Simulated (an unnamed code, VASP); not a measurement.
One calculation of In2BiP, two programs

```
In Bi P
1.0
     4.50283    0.00000    0.00000
    -2.25142    3.89957    0.00000
     0.00000    0.00000    7.47987
In Bi P
2 1 1
Direct
  0.00000 0.00000 0.47233
  0.66667 0.33333 0.03126
  0.00000 0.00000 0.86813
  0.66667 0.33333 0.37828
```

Alike in both runs: functional PBE; k mesh 6 × 6 × 4; occupations gaussian, width 0.1 eV; no spin polarisation.

The unnamed code relaxed the structure, and its values are those at the end. VASP's run is a single point on that final structure, the one shown.

```csv
,VASP,unnamed code
version,VASP 6.6.1,unnamed code
potentials or method,"VASP PAW PBE potentials, release 64 (In_d, Bi_d, P), cutoff 520 eV","scalar-relativistic, plane waves, PAW"
valence electrons in the cell,46,46
```

```csv
,VASP,unnamed code,unnamed code less VASP
gap on the k mesh at the Fermi level (eV),none,none,-
pressure (GPa),0.0,0.0,+0.03
rms of the force components (eV/Å),0.010,0.010,+0.0002
```

A gap of «none» marks a metal or a gap that the smearing closes. With one functional, cell and mesh, what is left measures potentials, basis and numerics.

Neither program's run includes spin-orbit coupling.
